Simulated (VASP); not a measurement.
# PtSe2 in VASP: a series of runs, part 2 of 2

VASP 6.6.1.

## (5) Single point, LDA

This run uses another cell than the first one.

INCAR reads:

```
SYSTEM = PtSe2
  PREC = Accurate
  ENCUT = 400
  EDIFF = 1E-6
  ISMEAR = 0
  SIGMA = 0.1
  LREAL = .FALSE.
  LASPH = .TRUE.
  NELM = 120
  ALGO = Normal
  ISIF = 2
  LWAVE = .FALSE.
  LCHARG = .FALSE.
  LDIPOL = .TRUE.
  IDIPOL = 3
  DIPOL = 0.5 0.5 0.500
  GGA = CA
  NBANDS = 18
  GGA_COMPAT = .FALSE.
  NELMDL = -8
```

KPOINTS reads:

```
regular mesh
0
G
  15 15 1
  0 0 0
```

POSCAR reads:

```
PtSe2
1.0
    3.5658272157      0.0000000000      0.0000000000
   -1.7829136079      3.0880969543      0.0000000000
    0.0000000000      0.0000000000     32.0000000000
Pt Se
1 2
Direct
    0.0000000000      0.0000000000      0.5000000000
    0.3333333333      0.6666666667      0.5471112701
    0.3333333333      0.6666666667      0.4528887299
```

Potentials or basis: VASP PAW LDA potentials, release 64 (Pt, Se).

Launch:

```
cat potpaw_LDA.64/Pt/POTCAR potpaw_LDA.64/Se/POTCAR > POTCAR
mpirun -np 1 vasp_std > vasp.out
```

OUTCAR:

```text
SYSTEM = PtSe2
   PREC = Accurate
   ENCUT = 400
   EDIFF = 1E-6
   ISMEAR = 0
   LREAL = .FALSE.
   LASPH = .TRUE.
   NELM = 120
   ISIF = 2
   GGA = CA
   NELMDL = -8

 ion  position               nearest neighbor table
   1  0.000  0.000  0.500-   2 2.55   3 2.55   2 2.55   3 2.55   2 2.55   3 2.55
   2  0.333  0.667  0.547-   1 2.55   1 2.55   1 2.55
   3  0.333  0.667  0.453-   1 2.55   1 2.55   1 2.55

  LATTYP: Found a hexagonal cell.
 ALAT       =     3.5658272157
 C/A-ratio  =     8.9740747558

  Lattice vectors:

 A1 = (   3.5658272157,   0.0000000000,   0.0000000000)
 A2 = (  -1.7829136079,   3.0880969543,   0.0000000000)
 A3 = (   0.0000000000,   0.0000000000,  32.0000000000)

Analysis of symmetry for initial positions (statically):
=====================================================================
 Subroutine PRICEL returns:
 Original cell was already a primitive cell.

 Routine SETGRP: Setting up the symmetry group for a
 hexagonal supercell.

 Subroutine GETGRP returns: Found 12 space group operations
 (whereof 12 operations were pure point group operations)
[... 175 lines left out ...]
 fundamental gap:      0.1614556731
 Fermi energy:        -3.0608562398

 k-point     1 :       0.0000    0.0000    0.0000
  band No.  band energies     occupation
      1     -18.1580      2.00000
      2     -16.6573      2.00000
      3      -9.5024      2.00000
      4      -7.8738      2.00000
      5      -7.8738      2.00000
      6      -7.3599      2.00000
[... 481 lines left out ...]
      5      -8.1808      2.00000
      6      -7.3435      2.00000
[... 10 lines left out ...]
     17       4.3367      0.00000
     18       4.9321      0.00000

 [... further k-points ...]

------------------------ aborting loop because EDIFF is reached ----------------------------------------

 vacuum level on the upper side and lower side of the slab       (xc-potential included)        -0.119        -0.119

  FORCE on cell =-STRESS in cart. coord.  units (eV):
  Direction    XX          YY          ZZ          XY          YZ          ZX
  --------------------------------------------------------------------------------------
  -------------------------------------------------------------------------------------
  Total       -1.6757443     -1.6757443     -1.7707643      0.0000000      0.0000000      0.0000000
  in kB       -7.6193362     -7.6193362     -8.0513767      0.0000000      0.0000000      0.0000000
  external PRESSURE =      -7.7633497 kB  Pullay stress =       0.0000000 kB

 VOLUME and BASIS-vectors are now :
 -----------------------------------------------------------------------------
  energy-cutoff  :      400.00
  volume of cell :      352.37
      direct lattice vectors                 reciprocal lattice vectors
     3.565827216  0.000000000  0.000000000     0.280439836  0.161912015  0.000000000
    -1.782913608  3.088096954  0.000000000     0.000000000  0.323824030  0.000000000
     0.000000000  0.000000000 32.000000000     0.000000000  0.000000000  0.031250000

 POSITION                                       TOTAL-FORCE (eV/Angst)
 -----------------------------------------------------------------------------------
      0.00000      0.00000     16.00000         0.000000     -0.000000      0.000000
     -0.00000      2.05873     17.50756        -0.000000      0.000000     -0.578541
     -0.00000      2.05873     14.49244        -0.000000      0.000000      0.578541
 -----------------------------------------------------------------------------------
    total drift:                               -0.000000      0.000000     -0.000000

  FREE ENERGIE OF THE ION-ELECTRON SYSTEM (eV)
  ---------------------------------------------------
  free  energy   TOTEN  =       -15.4275169530 eV

  energy  without entropy=      -15.4209851623  energy(sigma->0) =      -15.42425106

 vacuum level on the upper side and lower side of the slab         1.875         1.875
```

stdout:

```text
POSCAR found type information on POSCAR PtSe
 POSCAR found :  2 types and       3 ions
 scaLAPACK will be used
 LDA part: xc-table for (Slater(with rela. corr.)+CA(PZ))
 , standard interpolation
 POSCAR, INCAR and KPOINTS ok, starting setup
 FFT: planning ... GRIDC
 FFT: planning ... GRID_SOFT
 FFT: planning ... GRID
 WAVECAR not read
 entering main loop
```

Run time: 4.1 min. Hardware: 1 thread of Intel Xeon 8259CL, shared host; peak memory 0.34 GiB.

What came out:

```
Free energy            : -15.4275 eV
Largest force          : 0.579 eV/Å
Band gap on the k mesh : zero (bands 11 and 12 overlap by 0.97 eV)
```

Forces on the atoms (eV/Å):
```
Pt   0.000  0.000  0.000
Se   0.000  0.000 -0.579
Se   0.000  0.000  0.579
```

Levels at points of the mesh, in eV from the Fermi level:
```
           k point  band 9  band 10  band 11  band 12  band 13  band 14
(0.00, 0.00, 0.00)   -1.76     0.68     0.68     0.92     0.92     2.76
```

Caveat: spin-orbit coupling is left out, which moves the levels of the heavy elements.

## (6) Single point, PBE0

This run uses another cell than the first one.

POSCAR is that of step 5.

INCAR.step1 reads:

```
SYSTEM = PtSe2
ALGO = Normal
DIPOL = 0.5 0.5 0.500
EDIFF = 1E-5
ENCUT = 400
GGA = PE
GGA_COMPAT = .False.
IDIPOL = 3
ISIF = 2
ISMEAR = 0
LASPH = .True.
LCHARG = .False.
LDIPOL = .True.
LREAL = .False.
LWAVE = .True.
NBANDS = 18
NELM = 120
NELMDL = -8
PREC = Accurate
SIGMA = 0.1
```

INCAR.step2 reads:

```
SYSTEM = PtSe2
AEXX = 0.25
ALGO = Normal
DIPOL = 0.5 0.5 0.500
EDIFF = 1E-6
ENCUT = 400
GGA = PE
GGA_COMPAT = .False.
IDIPOL = 3
ISIF = 2
ISMEAR = 0
ISTART = 1
LASPH = .True.
LCHARG = .False.
LDIPOL = .True.
LHFCALC = .True.
LREAL = .False.
LWAVE = .False.
NBANDS = 18
NELM = 120
PREC = Accurate
PRECFOCK = Normal
SIGMA = 0.1
```

KPOINTS reads:

```
k-points
0
Gamma
  6 6 1
  0 0 0
```

Potentials or basis: VASP PAW PBE potentials, release 64 (Pt, Se).

Launch:

```
cat potpaw_PBE.64/Pt/POTCAR potpaw_PBE.64/Se/POTCAR > POTCAR
cp INCAR.step1 INCAR
mpirun -np 1 vasp_std > vasp.out
cp INCAR.step2 INCAR
mpirun -np 1 vasp_std > vasp.out
```

Wall time 28 min (1 thread of Intel Xeon 8259CL, shared host); peak memory 0.38 GiB.

The run converged. Its results:

```yaml
Free_energy: -17.1091 eV
Largest_force: 0.338 eV/Å
Band_gap_on_the_k_mesh: zero (bands 11 and 12 overlap by 1.39 eV)
```

Forces in eV/Å, atoms in the order of the input:
```
Pt   0.000  0.000  0.000
Se   0.000  0.000 -0.338
Se   0.000  0.000  0.338
```

Levels at points of the mesh, in eV from the Fermi level:
| k point | band 7 | band 8 | band 9 | band 10 | band 11 | band 12 | band 13 | band 14 | band 15 | band 16 |
| --- | --- | --- | --- | --- | --- | --- | --- | --- | --- | --- |
| (0.00, 0.00, 0.00) | -5.43 | -4.03 | -2.58 | 1.04 | 1.04 | 1.15 | 1.15 | 3.67 | 4.75 | 4.82 |
| (0.50, 0.00, 0.00) | -4.67 | -4.32 | -3.79 | -3.19 | -2.48 | 1.69 | 2.01 | 3.84 | 6.63 | 6.85 |

Caveat: the PAW data sets were made with another functional, which shifts forces and pressure a little; spin-orbit coupling is left out, which moves the levels of the heavy elements.

## (7) The runs side by side

```csv
level,potentials or basis,cell,k mesh,grid for exact exchange (PRECFOCK),share of exact exchange,gap on the mesh (eV),largest force (eV/Å)
PBE+D3(BJ),"VASP PAW PBE potentials, release 64 (Pt, Se)","a = 3.555, b = 3.555, c = 32.000 Å, angles 90.0, 90.0, 120.0°, 3 atoms",9 × 9 × 1,-,-,none,-
PBE+D3(BJ),"VASP PAW PBE potentials, release 64 (Pt, Se)","a = 3.555, b = 3.555, c = 32.000 Å, angles 90.0, 90.0, 120.0°, 3 atoms",15 × 15 × 1,-,-,none,0.05
PBE+D3(BJ),"VASP PAW PBE potentials, release 64 (Pt, Se)","a = 3.566, b = 3.566, c = 32.000 Å, angles 90.0, 90.0, 120.0°, 3 atoms",15 × 15 × 1,-,-,none,-
LDA,"VASP PAW LDA potentials, release 64 (Pt, Se)","a = 3.566, b = 3.566, c = 32.000 Å, angles 90.0, 90.0, 120.0°, 3 atoms",15 × 15 × 1,-,-,none,0.58
PBE0,"VASP PAW PBE potentials, release 64 (Pt, Se)","a = 3.566, b = 3.566, c = 32.000 Å, angles 90.0, 90.0, 120.0°, 3 atoms",6 × 6 × 1,Normal,0.25,none,0.34
```

Alike in all rows: task single point; no spin polarisation; cutoff (eV) 400; smearing gaussian 0.1 eV.

Caveats: spin-orbit coupling is left out, which moves the levels of the heavy elements; the PAW data sets were made with another functional, which shifts forces and pressure a little (at least some runs).

Absolute energies hang on the potentials; compare differences alone.
